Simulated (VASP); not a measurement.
Input of a VASP 6.6.1 run:

INCAR

```
SYSTEM = Cr
PREC = Accurate
ENCUT = 520
EDIFF = 1E-7
ISMEAR = -1
SIGMA = 0.6
LREAL = .False.
LASPH = .True.
NELM = 60
ALGO = Normal
ISIF = 2
LWAVE = .False.
LCHARG = .False.
GGA = PE
NBANDS = 12
```

Contents of KPOINTS:

```
Automatic mesh
0
Gamma
  15 15 15
  0 0 0
```

File POSCAR:

```
Cr
1.0
   -1.4243177237      1.4243177237      1.4243177237
    1.4243177237     -1.4243177237      1.4243177237
    1.4243177237      1.4243177237     -1.4243177237
Cr
1
Direct
    0.0000000000      0.0000000000      0.0000000000
```

Potentials or basis: VASP PAW PBE potentials, release 64 (Cr_pv).

Launch:

```bash
$ cat potpaw_PBE.64/Cr_pv/POTCAR > POTCAR
$ mpirun -np 1 vasp_std > vasp.out
```

**Question.** What does it give for the pressure?

**Answer.** 14.0 GPa.

**Question.** Predict the band gap on the k mesh.

**Answer.** Zero (band 6 reaches 13.52 eV, above the bottom of band 7 at 10.25 eV).

Caveat: the run has no spin polarisation. Spin polarisation is off, so any magnetic state and its effect on volume and gap are missing.

Run time: the PBE single point behind this took 9.2 s of wall time on one MPI rank of Intel Xeon 6975P-C. The host was shared with other jobs, which can slow a run.
